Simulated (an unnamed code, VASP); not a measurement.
## CaPd in VASP and in the unnamed code

INCAR

```
PREC = Accurate
ENCUT = 520
EDIFF = 1E-7
ISMEAR = 0
SIGMA = 0.1
LREAL = False
LASPH = True
NELM = 60
ALGO = Normal
ISIF = 2
LWAVE = False
LCHARG = False
GGA = CA
NBANDS = 17
```

KPOINTS

```
Automatic mesh
0
Gamma
  6 6 6
```

Contents of POSCAR:

```
CaPd
1.0
    3.5266000000     -0.0736600000     -0.0607900000
   -0.0736600000      3.5329100000      0.0003500000
   -0.0607900000      0.0003500000      3.4657800000
Ca Pd
1 1
Direct
    0.0068797026      0.9841053442      0.0333603725
    0.5180900000      0.5085300000      0.4908600000
```

Input for the unnamed code:

```yaml
crystal:
  lattice:
    - [3.5266, -0.07366, -0.06079]
    - [-0.07366, 3.53291, 0.00035]
    - [-0.06079, 0.00035, 3.46578]
  atoms:
    - { symbol: Ca, position: [0.006879702573300543, 0.9841053441953488, 0.03336037245554033] }
    - { symbol: Pd, position: [0.51809, 0.50853, 0.49086] }
basis:
  ecutwfc: 540.0
  xc_grid: 2
kpoints:
  mp_grid:
    grid: [6, 6, 6]
hamiltonian:
  xc: lda
scf:
  convergence:
    dr2_threshold: 1.0e-09
  occupations:
    method: gaussian
    width: 0.1
output:
  forces: true
  stress: true
```

Alike in both runs: task single point; functional LDA; k mesh 6 × 6 × 6; occupations gaussian, width 0.1 eV; no spin polarisation.

|  | VASP | unnamed code |
| --- | --- | --- |
| version | VASP 6.6.1 | unnamed code |
| potentials or method | VASP PAW LDA potentials, release 64 (Ca_sv, Pd), cutoff 520 eV | plane waves, PAW |
| valence electrons in the cell | 20 | 28 |

```csv
,VASP,unnamed code,unnamed code less VASP
pressure (GPa),-3.8,-4.0,-0.27
"traceless stress, the component that is largest in VASP (GPa)",1.10,1.07,-0.026
rms of the force components (eV/Å),0.217,0.211,-0.0057
```

LDA's correlation is that of Perdew and Zunger in VASP and of Perdew and Wang (1992) in the unnamed code. Atom by atom the forces differ by 0.006 eV/Å (rms over components). VASP's potentials hold 20 valence electrons a cell and the unnamed code's 28, so a difference there can come from the potentials and not from the codes. The unnamed code's warnings: stress scf threshold loose.
